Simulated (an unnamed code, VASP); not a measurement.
**LaNb2N2 in VASP and in the unnamed code**

File INCAR:

```
SYSTEM = LaNb2N2
ALGO = Normal
EDIFF = 1E-6
EDIFFG = -0.04
ENCUT = 600
GGA = PE
IBRION = 2
ISIF = 3
ISMEAR = 0
LASPH = .True.
LCHARG = .False.
LREAL = .False.
LWAVE = .False.
NELM = 60
NSW = 90
PREC = Accurate
SIGMA = 0.1
```

File KPOINTS:

```
k-points
0
Gamma
  6 6 4
  0 0 0
```

File POSCAR:

```
LaNb2N2
1.0
    3.8056112300      0.0000000000      0.0000000000
   -1.9028056200      3.2957560000      0.0000000000
    0.0000000000      0.0000000000      6.6531006900
La Nb N
1 2 2
Direct
    0.0000000000      0.0000000000      0.5000000000
    0.3333333300      0.6666666700      0.0000000000
    0.6666666700      0.3333333300      0.0000000000
    0.0000000000      0.0000000000      0.8798104200
    0.0000000000      0.0000000000      0.1201895800
```

Input for the unnamed code:

```yaml
crystal:
  lattice:
    - [3.80561123, 0.0, 0.0]
    - [-1.90280562, 3.295756, 0.0]
    - [0.0, 0.0, 6.65310069]
  atoms:
    - { symbol: La, position: [0.0, 0.0, 0.5] }
    - { symbol: Nb, position: [0.33333333, 0.66666667, 0.0] }
    - { symbol: Nb, position: [0.66666667, 0.33333333, 0.0] }
    - { symbol: "N", position: [0.0, 0.0, 0.87981042] }
    - { symbol: "N", position: [0.0, 0.0, 0.12018958] }
basis:
  ecutwfc: 420
kpoints:
  mp_grid: { grid: [6, 6, 4] }
hamiltonian:
  xc: pbe
scf:
  occupations: { method: gaussian, width: 0.1 }
  lower_state_search: "off"
output:
  forces: true
  stress: true
  eigenvalues: true
relax:
  adjacent_minimum: "off"
  f_tol: 0.04
  max_steps: 70
  cell: { stress_tol: 0.4 }
```

Alike in both runs: task relaxation of cell and atoms; functional PBE; k mesh 6 × 6 × 4; occupations gaussian, width 0.1 eV; no spin polarisation.

```csv
,VASP,unnamed code
version,VASP 6.6.1,unnamed code
potentials or method,"VASP PAW PBE potentials, release 64 (La, Nb_sv, N), cutoff 600 eV","scalar-relativistic, plane waves, PAW"
valence electrons in the cell,47,47
```

|  | VASP | unnamed code | unnamed code less VASP |
| --- | --- | --- | --- |
| gap on the k mesh at the Fermi level, each at its own relaxed structure (eV) | none | none | - |
| relaxed volume (Å³/atom) | 19.51 | 19.53 | +0.024 |
| relaxed cell length with the largest relative difference (Å) | 5.986 | 5.993 | +0.0070 |

A gap of «none» marks a metal or a gap that the smearing closes.

Spin-orbit coupling is off throughout. Noted on VASP's run: the volume moved by over 15 %.

Cost of the runs:

- unnamed code: 46 s of wall time on 1 thread of an Intel Xeon at 2.7 GHz, started by `dft run input.yaml --threads 1 --pin off --max-ram 2560MiB --backend cpu --events-out ev --progress --plain --runs-dir out`.

Each time is that of a single run on a shared host, so it is rough. The unnamed code's time covers its whole relaxation, of 10 steps. The unnamed code was a development build.
